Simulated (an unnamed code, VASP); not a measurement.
## Two plane-wave programs on KBr

```xyz
2
Lattice="0.0000 3.3022 3.3518 3.3022 0.0000 3.3518 3.3022 3.3022 0.0000" Properties=species:S:1:pos:R:3 pbc="T T T"
K     0.0000    0.0000    0.0000
Br    3.3022    3.3022    3.3518
```

Change from the starting cell: uniaxial_z strain +1.5%.

Alike in both runs: task single point; functional HSE06; k mesh 4 × 4 × 4; no spin polarisation.

|  | VASP | unnamed code |
| --- | --- | --- |
| version | VASP 6.6.1 | unnamed code |
| potentials or method | VASP PAW PBE potentials, release 64 (K_sv, Br) | plane waves, PAW |
| plane-wave cutoff (eV) | 520 | 420 |
| occupations | gaussian, width 0.01 eV | fixed |
| valence electrons in the cell | 16 | 16 |

|  | VASP | unnamed code | unnamed code less VASP |
| --- | --- | --- | --- |
| gap on the k mesh at the Fermi level (eV) | 5.55 | 5.55 | +0.003 |
| pressure (GPa) | 0.2 | 0.2 | -0.02 |
| traceless stress, the component that is largest in VASP (GPa) | -0.29 | -0.28 | +0.004 |

The unnamed code's warnings: stress exchange threshold loose, stress scf threshold loose.

How long it took:

|  | VASP | unnamed code |
| --- | --- | --- |
| wall time | not given | 59 s |
| run on | 1 core | 2 threads |
| processor | Intel Xeon Platinum 8488C (Sapphire Rapids) | not recorded |
| launch command | `mpirun -np 1 vasp_std > vasp.out` | `dft run input.yaml --threads 2 --pin off --max-ram 2211MiB --backend cpu --events-out ev --progress --plain --runs-dir out` |

Each time is that of a single run on a shared host, so it is rough. A run may also have computed things that aren't shown. The unnamed code was a development build. These times show the scale of the cost.
